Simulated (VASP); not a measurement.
# H3C2N in VASP: notebook

H3C2N is run at these levels: PBE+D3(BJ); tasks: single point.

All numbers are computed with VASP 6.6.1; they aren't measurements. Logs are shortened: lines on timing, memory, paths and dates and some standing lists are left out, and cuts for length are marked.

### Step 1. The cell of the first run

The cell holds a disordered packing, 36 atoms: a = 8.052 Å, b = 8.052 Å, c = 8.052 Å, α = 90.00°, β = 90.00°, γ = 90.00°.

### Step 2. Single point, PBE+D3(BJ)

Contents of INCAR:

```
ALGO     = Normal         # electronic algorithm
EDIFF    = 1E-6           # SCF threshold, eV
ENCUT    = 520            # plane-wave cutoff, eV
GGA      = PE             # functional
GGA_COMPAT= F            
ISIF     = 2              # what is computed and relaxed
ISMEAR   = -1             # smearing method
IVDW     = 12             # dispersion correction
LASPH    = T              # aspherical terms in the spheres
LCHARG   = T              # write CHGCAR
LELF     = T              # ELF
LREAL    = Auto         
LVHAR    = T            
LWAVE    = F              # write WAVECAR
NBANDS   = 72             # bands
NELM     = 120            # most SCF steps
PREC     = Accurate       # precision mode
SIGMA    = 0.05           # smearing width, eV
```

Contents of KPOINTS:

```
k-points
0
Gamma
  1 1 1
```

Contents of POSCAR:

```
H3C2N
1.0
    8.0517480000      0.0000000000      0.0000000000
    0.0000000000      8.0517480000      0.0000000000
    0.0000000000      0.0000000000      8.0517480000
C N H
12 6 18
Direct
    0.9754403640      0.6583663572      0.3066166502
    1.1181795555      0.7691373351      0.2782501390
    0.3585184236      0.0403142274      0.5692055936
    0.2869935820      0.1955600200      0.5034683152
    0.6642408580      0.4476791872      0.6780266844
    0.7392183660      0.5422052454      0.8193127753
    0.5831031970      0.9327912399      0.0984258325
    0.6633466422      1.0377498153      0.2267830538
    0.0863290803      0.2176546012      0.0709659567
   -0.0574782022      0.1896855192     -0.0323283838
    0.4920298052      0.4009936724      0.1189182771
    0.5146832713      0.5182352950      0.2532617762
    1.2164687717      0.8678612396      0.2365573289
    0.2323719023      0.3130997145      0.4399168975
    0.8160960825      0.5937344288      0.9302576285
    0.7319528629      1.1064802326      0.3312075837
   -0.1786568581      0.1690440386     -0.1017418826
    0.5583632275      0.6097061160      0.3582700303
    1.0195798478      0.5522900121      0.3869967118
    0.8761451551      0.7251965660      0.3720806960
    0.9190426725      0.6138418639      0.1887043658
    0.4704195909      0.0138603444      0.4940790497
    0.3894185461      0.0564473702      0.6970660284
    0.2637936508     -0.0570062550      0.5357966991
    0.7409198599      0.4709536364      0.5669452149
    0.6768468164      0.3070016598      0.7065049726
    0.5312138433      0.4831373262      0.6571492302
    0.5880834820      0.9995096717     -0.0245288352
    0.6163382162      0.8059864765      0.0736858630
    0.4507220047      0.9391997862      0.1248921352
    0.0600366529      0.1847176539      0.2044897580
    0.2069985300      0.1617536962      0.0347998969
    0.1186823035      0.3507685536      0.0639985255
    0.4303910157      0.4696619914      0.0129537089
    0.6094453031      0.3463844124      0.0722948607
    0.4166548680      0.3033999574      0.1709318275
```

Potentials or basis: VASP PAW PBE potentials, release 64 (C, N, H).

Launch:

```console
$ cat potpaw_PBE.64/C/POTCAR potpaw_PBE.64/N/POTCAR potpaw_PBE.64/H/POTCAR > POTCAR
$ mpirun -np 1 vasp_gam > vasp.out
```

OUTCAR:

```text
EDIFF = 1E-6
   ENCUT = 520
   GGA = PE
   ISIF = 2
   ISMEAR = -1
   IVDW = 12
   LASPH = T
   LREAL = Auto
   NELM = 120
   PREC = Accurate
 IVDW          = 12

 ion  position               nearest neighbor table
   1  0.975  0.658  0.307-  20 1.10  21 1.11  19 1.13   2 1.47
   2  0.118  0.769  0.278-  13 1.17   1 1.47
   3  0.359  0.040  0.569-  23 1.07  22 1.11  24 1.13   4 1.47
   4  0.287  0.196  0.503-  14 1.16   3 1.47
   5  0.664  0.448  0.678-  25 1.10  27 1.12  26 1.16   6 1.50
   6  0.739  0.542  0.819-  15 1.16   5 1.50
   7  0.583  0.933  0.098-  29 1.07  30 1.09  28 1.13   8 1.48
   8  0.663  0.038  0.227-  16 1.15   7 1.48
   9  0.086  0.218  0.071-  33 1.10  32 1.11  31 1.13  10 1.44
  10  0.943  0.190  0.968-  17 1.14   9 1.44
  11  0.492  0.401  0.119-  36 1.08  35 1.11  34 1.13  12 1.45
  12  0.515  0.518  0.253-  18 1.18  11 1.45
  13  0.216  0.868  0.237-   2 1.17
  14  0.232  0.313  0.440-   4 1.16
  15  0.816  0.594  0.930-   6 1.16
  16  0.732  0.106  0.331-   8 1.15
  17  0.821  0.169  0.898-  10 1.14
  18  0.558  0.610  0.358-  12 1.18
[... 16 lines left out ...]
  35  0.609  0.346  0.072-  11 1.11
  36  0.417  0.303  0.171-  11 1.08

  LATTYP: Found a simple cubic cell.
 ALAT       =     8.0517480000

  Lattice vectors:

 A1 = (   8.0517480000,   0.0000000000,   0.0000000000)
 A2 = (   0.0000000000,   8.0517480000,   0.0000000000)
 A3 = (   0.0000000000,   0.0000000000,   8.0517480000)

Analysis of symmetry for initial positions (statically):
=====================================================================
 Subroutine PRICEL returns:
 Original cell was already a primitive cell.

 Routine SETGRP: Setting up the symmetry group for a
 simple cubic supercell.

 Subroutine GETGRP returns: Found  1 space group operations
 (whereof  1 operations were pure point group operations)
 out of a pool of 48 trial point group operations.

The static configuration has the point symmetry C_1 .

Analysis of symmetry for dynamics (positions and initial velocities):
=====================================================================
 Subroutine PRICEL returns:
 Original cell was already a primitive cell.

 Routine SETGRP: Setting up the symmetry group for a
 simple cubic supercell.

 Subroutine GETGRP returns: Found  1 space group operations
 (whereof  1 operations were pure point group operations)
 out of a pool of 48 trial point group operations.

The dynamic configuration has the point symmetry C_1 .

 Subroutine INISYM returns: Found  1 space group operations
 (whereof  1 operations are pure point group operations),
 and found     1 'primitive' translations

----------------------------------------------------------------------------------------

                                     Primitive cell

  volume of cell :     522.0000

  direct lattice vectors                    reciprocal lattice vectors
     8.051748000  0.000000000  0.000000000     0.124196634  0.000000000  0.000000000
     0.000000000  8.051748000  0.000000000     0.000000000  0.124196634  0.000000000
     0.000000000  0.000000000  8.051748000     0.000000000  0.000000000  0.124196634

  length of vectors
     8.051748000  8.051748000  8.051748000     0.124196634  0.124196634  0.124196634

  position of ions in fractional coordinates (direct lattice)
     0.975440364  0.658366357  0.306616650
     0.118179555  0.769137335  0.278250139
     0.358518424  0.040314227  0.569205594
     0.286993582  0.195560020  0.503468315
     0.664240858  0.447679187  0.678026684
     0.739218366  0.542205245  0.819312775
[... 28 lines left out ...]
     0.609445303  0.346384412  0.072294861
     0.416654868  0.303399957  0.170931827

  ion indices of the primitive-cell ions
   primitive index   ion index
                 1           1
                 2           2
                 3           3
                 4           4
                 5           5
                 6           6
[... 28 lines left out ...]
                35          35
                36          36

----------------------------------------------------------------------------------------

 KPOINTS: k-points

Automatic generation of k-mesh.
 Grid dimensions read from file:
 generate k-points for:    1    1    1

 Generating k-lattice:

  Cartesian coordinates                     Fractional coordinates (reciprocal lattice)
     0.124196634  0.000000000  0.000000000     1.000000000  0.000000000  0.000000000
     0.000000000  0.124196634  0.000000000     0.000000000  1.000000000  0.000000000
     0.000000000  0.000000000  0.124196634     0.000000000  0.000000000  1.000000000

  Length of vectors
     0.124196634  0.124196634  0.124196634

  Shift w.r.t. Gamma in fractional coordinates (k-lattice)
     0.000000000  0.000000000  0.000000000

 Subroutine IBZKPT returns following result:
 ===========================================

 Found      1 irreducible k-points:

 Following reciprocal coordinates:
            Coordinates               Weight
  0.000000  0.000000  0.000000      1.000000
   k-points           NKPTS =      1   k-points in BZ     NKDIM =      1   number of bands    NBANDS=     72
   number of dos      NEDOS =    301   number of ions     NIONS =     36
   total plane-waves  NPLWV = 216000
   dimension x,y,z NGX =    60 NGY =   60 NGZ =   60
   dimension x,y,z NGXF=   120 NGYF=  120 NGZF=  120
   ions per type =              12   6  18
   NGX,Y,Z   is equivalent  to a cutoff of  12.39, 12.39, 12.39 a.u.
   NGXF,Y,Z  is equivalent  to a cutoff of  24.78, 24.78, 24.78 a.u.
 SYSTEM =  unknown system
   PREC   = accura    normal or accurate (medium, high low for compatibility)
   ISTART =      0    job   : 0-new  1-cont  2-samecut
   ICHARG =      2    charge: 1-file 2-atom 10-const
   ISPIN  =      1    spin polarized calculation?
   LNONCOLLINEAR =      F non collinear calculations
   LSORBIT =      F    spin-orbit coupling
   LASPH  =      T    aspherical Exc in radial PAW
   ENCUT  =  520.0 eV  38.22 Ry    6.18 a.u.  14.97 14.97 14.97*2*pi/ulx,y,z
   NELM   =    120;   NELMIN=  2; NELMDL= -5     # of ELM steps
   EDIFF  = 0.1E-05   stopping-criterion for ELM
   LREAL  =      T    real-space projection
   EDIFFG = 0.1E-04   stopping-criterion for IOM
   NSW    =      0    number of steps for IOM
   IBRION =     -1    ionic relax: 0-MD 1-quasi-New 2-CG
   NFREE  =      0    steps in history (QN), initial steepest desc. (CG)
   ISIF   =      2    stress and relaxation
   ISYM   =      2    0-nonsym 1-usesym 2-fastsym
   POTIM  = 0.5000    time-step for ionic-motion
   TEBEG  =    0.0;   TEEND  =   0.0 temperature during run
   PSTRESS=    0.0 pullay stress
   NELECT =      96.0000    total number of electrons
   NUPDOWN=      -1.0000    fix difference up-down
   EMIN   =  10.00;   EMAX   =-10.00  energy-range for DOS
   EFERMI =   0.00;   METHOD = LEGACY
   ISMEAR =    -1;   SIGMA  =   0.05  broadening in eV -4-tet -1-fermi 0-gaus
   EFERMI_NEDOS =   21; number of points for ismear=-14 and -15
   IALGO  =     38    algorithm
   IMIX   =      4    mixing-type and parameters
     AMIX     =   0.40;   BMIX     =  1.00
     AMIX_MAG =   1.60;   BMIX_MAG =  1.00
  volume/ion in A,a.u.               =      14.50        97.85
  Fermi-wavevector in a.u.,A,eV,Ry     =   0.930983  1.759303 11.792568  0.866729
  Thomas-Fermi vector in A             =   2.057429
   LORBIT       =      0    0 simple, 1 ext, 2 COOP (PROOUT), +10 PAW based schemes
   GGA     = PE    functional components
   LHFCALC =     F    Hartree Fock is set to
   AEXX    =    0.0000 exact exchange contribution
   IVDW    =    12    specifies the selected vdW correction
   LEPSILON=     F    determine dielectric tensor
   LRPA    =     F    only Hartree local field effects (RPA)
 non-spin polarized calculation
  energy-cutoff  :      520.00
  volume of cell :      522.00
 maximum number of plane-waves:      6999
 NGX is ok and might be reduce to    60

 number of electron      95.9999999 magnetization

 Free energy of the ion-electron system (eV)
  ---------------------------------------------------
  ext. energy  EPLUGINS =         0.00000000
  ---------------------------------------------------
  free energy    TOTEN  =      -220.23516109 eV

  energy without entropy =     -220.23516109  energy(sigma->0) =     -220.23516109

 E-fermi :  -3.4030     XC(G=0):  -6.1739

 val. band max:       -4.6431666359   @ k =   0.0000   0.0000   0.0000
 cond. band min:       1.5530659438   @ k =   0.0000   0.0000   0.0000
 fundamental gap:      6.1962325797
 Fermi energy:        -3.4030059104

 k-point     1 :       0.0000    0.0000    0.0000
  band No.  band energies     occupation
      1     -19.9307      2.00000
      2     -19.6807      2.00000
      3     -19.6445      2.00000
      4     -19.6132      2.00000
      5     -19.5155      2.00000
      6     -19.3660      2.00000
[... 52 lines left out ...]
     59       2.9405      0.00000
     60       3.1308      0.00000
 [bands above 60 left out]

------------------------ aborting loop because EDIFF is reached ----------------------------------------

 Edisp (eV)   -1.67551

 E8    (eV) :    -0.4057

  FORCE on cell =-STRESS in cart. coord.  units (eV):
  Direction    XX          YY          ZZ          XY          YZ          ZX
  --------------------------------------------------------------------------------------
  -------------------------------------------------------------------------------------
  Total      -0.20746    -3.50852    -1.43272     0.93300    -0.72090     1.14805
  in kB      -0.63677   -10.76873    -4.39744     2.86365    -2.21267     3.52373
  external pressure =       -5.27 kB  Pullay stress =        0.00 kB

 VOLUME and BASIS-vectors are now :
 -----------------------------------------------------------------------------
  energy-cutoff  :      520.00
  volume of cell :      522.00
      direct lattice vectors                 reciprocal lattice vectors
     8.051748000  0.000000000  0.000000000     0.124196634  0.000000000  0.000000000
     0.000000000  8.051748000  0.000000000     0.000000000  0.124196634  0.000000000
     0.000000000  0.000000000  8.051748000     0.000000000  0.000000000  0.124196634

 POSITION                                       TOTAL-FORCE (eV/Angst)
 -----------------------------------------------------------------------------------
      7.85400      5.30100      2.46880         0.742716     -0.445132      0.662857
      0.95155      6.19290      2.24040        -0.842866      0.201144     -0.810457
      2.88670      0.32460      4.58310        -0.977336      0.321691     -2.018544
      2.31080      1.57460      4.05380         0.520883     -0.759955      0.202823
      5.34830      3.60460      5.45930         0.099685     -0.603185      1.006649
      5.95200      4.36570      6.59690        -0.302555     -1.339242     -1.224561
[... 28 lines left out ...]
      4.90710      2.78900      0.58210        -0.178738      0.369512      0.340617
      3.35480      2.44290      1.37630        -0.592066     -0.557078     -0.170111
 -----------------------------------------------------------------------------------
    total drift:                                0.014491     -0.016932     -0.017128

  FREE ENERGIE OF THE ION-ELECTRON SYSTEM (eV)
  ---------------------------------------------------
  free  energy   TOTEN  =      -221.9106695263 eV

  energy  without entropy=     -221.9106695262  energy(sigma->0) =     -221.91066953
```

Wall time 2.1 min (1 thread of Intel Xeon (Emerald Rapids), shared host); peak memory 0.47 GiB.

Results:

- Free energy: -221.9107 eV
- Pressure: -0.5 GPa
- Largest force: 3.903 eV/Å
- Band gap on the k mesh: 6.20 eV
- Dispersion energy per atom: -0.047 eV

Forces on the atoms (eV/Å):
```
C    0.743 -0.445  0.663
C   -0.843  0.201 -0.810
C   -0.977  0.322 -2.019
C    0.521 -0.760  0.203
C    0.100 -0.603  1.007
C   -0.303 -1.339 -1.225
C   -0.780  2.596 -0.791
C   -0.795 -2.907 -2.481
C    0.675  0.632  0.760
C    3.221  0.121  1.895
C   -0.190  0.842 -0.733
C    1.487  0.718  0.697
N   -0.289 -0.511  0.424
N   -0.209  0.387  0.014
N   -0.068  0.435  0.205
N    0.896  1.370  1.647
N   -2.860 -0.550 -1.890
N   -0.706 -0.512 -0.868
H   -0.401  0.484 -0.608
H    0.098  0.105  0.107
H    0.495  0.130  0.217
H   -0.088 -0.015  0.318
H    0.085 -0.264  0.988
H    0.708  0.339  0.733
H   -0.397  0.092  0.076
H   -0.179  1.649 -0.102
H    0.868 -0.162 -0.031
H    0.473 -0.259  0.689
H    0.790 -0.505  0.599
H   -0.434 -0.415  0.368
H    0.106  0.203 -0.930
H   -0.761 -0.519 -0.185
H   -0.405  0.054  0.247
H    0.189 -0.727  0.648
H   -0.179  0.370  0.341
H   -0.592 -0.557 -0.170
```

Caveat: the k points lie up to 0.78 Å⁻¹ apart.

[end of part 1 of 3]
